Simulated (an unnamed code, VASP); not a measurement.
**Two plane-wave programs on Li**

```
Li
1.0
     6.98000    0.00000    0.00000
     0.00000    6.98000    0.00000
     0.00000    0.00000    6.98000
Li
17
Direct
  0.00579 0.99139 0.97309
  0.50791 0.00130 0.98586
  0.98545 0.51582 0.96280
  0.00077 0.99462 0.49231
  0.24595 0.25135 0.23281
  0.52376 0.47746 0.00698
  0.38982 0.91965 0.56581
  0.83503 0.29383 0.20605
  0.01349 0.51502 0.50132
  0.24899 0.74203 0.22727
  0.25236 0.25788 0.74344
  0.50578 0.49856 0.48284
  0.75268 0.74758 0.23844
  0.74952 0.24731 0.73284
  0.25636 0.69271 0.79728
  0.73763 0.75525 0.72803
  0.60209 0.10295 0.37379
```

Alike in both runs: functional PBEsol; k mesh 3 × 3 × 3; occupations fermi-dirac, width 0.15 eV; no spin polarisation.

The unnamed code relaxed the structure, and its values are those at the end. VASP's run is a single point on that final structure, the one shown.

```csv
,VASP,unnamed code
version,VASP 6.6.1,unnamed code
potentials or method,"VASP PAW PBE potentials, release 64 (Li_sv)","scalar-relativistic, plane waves, PAW"
plane-wave cutoff (eV),520,420
valence electrons in the cell,51,51
```

|  | VASP | unnamed code | unnamed code less VASP |
| --- | --- | --- | --- |
| rms of the force components (eV/Å) | 0.008 | 0.008 | 0.0000 |

VASP's potentials were made for PBE, not for PBEsol.

Noted on VASP's run: the cutoff is under 1.25 times that of the potentials, so the pressure is a little rough.

Cost of the runs:

- unnamed code: 22 s of wall time on 2 threads of an AMD EPYC 9R05 (Zen 5), started by `dft run input.yaml --threads 2 --pin off --max-ram 5120MiB --backend cpu --events-out ev --progress --plain --runs-dir out`.

Each run was timed once on a host shared with other jobs, which can slow it. The unnamed code's time covers its whole relaxation, of 15 steps. The unnamed code was a development build. These times show the scale of the cost.
